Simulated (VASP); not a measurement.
Input of a VASP 6.6.1 run:

File INCAR:

```
PREC = Accurate ; ENCUT = 600
EDIFF = 1E-7 ; ISMEAR = 0
SIGMA = 0.2 ; LREAL = F
LASPH = T ; NELM = 120
ALGO = Normal ; ISIF = 3
LWAVE = F ; LCHARG = F
GGA = PE ; IBRION = 2
NSW = 36 ; EDIFFG = -0.08
GGA_COMPAT = F ; NELMIN = 4
```

KPOINTS

```
Automatic mesh
0
Gamma
  4 4 3
```

The input POSCAR:

```
Be2S3
1.0
    4.0023059000      0.0000000000      0.0000000000
    0.0000000000      4.0023059000      0.0000000000
    0.0000000000      0.0000000000      5.2047053600
Be S
2 3
Direct
    0.0000000000      0.0000000000      0.3985107100
    0.5000000000      0.5000000000      0.1507930800
    0.5000000000      0.0000000000      0.7321527800
    0.0000000000      0.5000000000      0.7321527800
    0.5000000000      0.5000000000      0.6686922500
```

Potentials or basis: VASP PAW PBE potentials, release 64 (Be, S).

Launch:

```bash
$ cat potpaw_PBE.64/Be/POTCAR potpaw_PBE.64/S/POTCAR > POTCAR
$ mpirun -np 1 vasp_std > vasp.out
```

Estimate the space group after relaxing (to 0.1 Å).

P4mm (No. 99).

Estimate the band gap on the k mesh.

zero (bands 11 and 12 overlap by 2.77 eV).

Forces on the atoms (eV/Å):
```
Be   0.000  0.000  0.065
Be   0.000  0.000 -0.027
S    0.000  0.000  0.013
S    0.000  0.000  0.013
S    0.000  0.000 -0.064
```

Caveat: the k points lie up to 0.50 Å⁻¹ apart in the final cell, too coarse for converged energies and pressures of a metal; a cell axis changed by over 15 % at a fixed basis, so the end point is rough; the relaxation stopped at a loose force limit of 0.08 eV/Å, so its end isn't a converged minimum.

Run time: the PBE cell relaxation behind this (5 atoms in its input) needed 4.4 min of wall time on one MPI rank of Intel Xeon 8481C. The host was shared with other jobs, which can slow a run.
